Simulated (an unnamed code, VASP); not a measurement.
**Two plane-wave programs on HfSiO4**

```
Hf Si O
1.0
     3.20619    0.00000    0.00000
     0.00000    3.20619    0.00000
     0.00000    0.00000    6.21434
Hf Si O
1 1 4
Direct
  0.50000 0.50000 0.50000
  0.00000 0.00000 0.00000
  0.00000 0.00000 0.67962
  0.00000 0.00000 0.32038
  0.50000 0.00000 0.00000
  0.00000 0.50000 0.00000
```

Change from the starting cell: species swapped into the AlTlF4 type (P4/mmm, No. 123).

Alike in both runs: functional PBE; k mesh 12 × 12 × 6; occupations gaussian, width 0.1 eV; no spin polarisation.

The unnamed code relaxed the structure, and its values are those at the end. VASP's run is a single point on that final structure, the one shown.

```csv
,VASP,unnamed code
version,VASP 6.6.1,unnamed code
potentials or method,"VASP PAW PBE potentials, release 64 (Hf_pv, Si, O)","scalar-relativistic, plane waves, PAW"
plane-wave cutoff (eV),520,420
valence electrons in the cell,38,54
```

|  | VASP | unnamed code | unnamed code less VASP |
| --- | --- | --- | --- |
| gap on the k mesh at the Fermi level (eV) | none | none | - |
| pressure (GPa) | -0.7 | 0.0 | +0.74 |
| rms of the force components (eV/Å) | 0.020 | 0.000 | -0.0202 |

A gap of «none» marks a metal or a gap that the smearing closes. VASP's potentials hold 38 valence electrons a cell and the unnamed code's 54, so a difference there can come from the potentials and not from the codes.

Spin-orbit coupling is off throughout.

How long it took:

- unnamed code: 162 s of wall time on 1 thread of an Intel Xeon Platinum 8259CL (Skylake/Cascade Lake), started by `dft run input.yaml --threads 1 --pin off --max-ram 2560MiB --backend cpu --events-out ev --progress --plain --runs-dir out`.

Each time is that of a single run on a shared host, so it is rough. The unnamed code's time covers its whole relaxation, of 8 steps. The unnamed code was a development build.
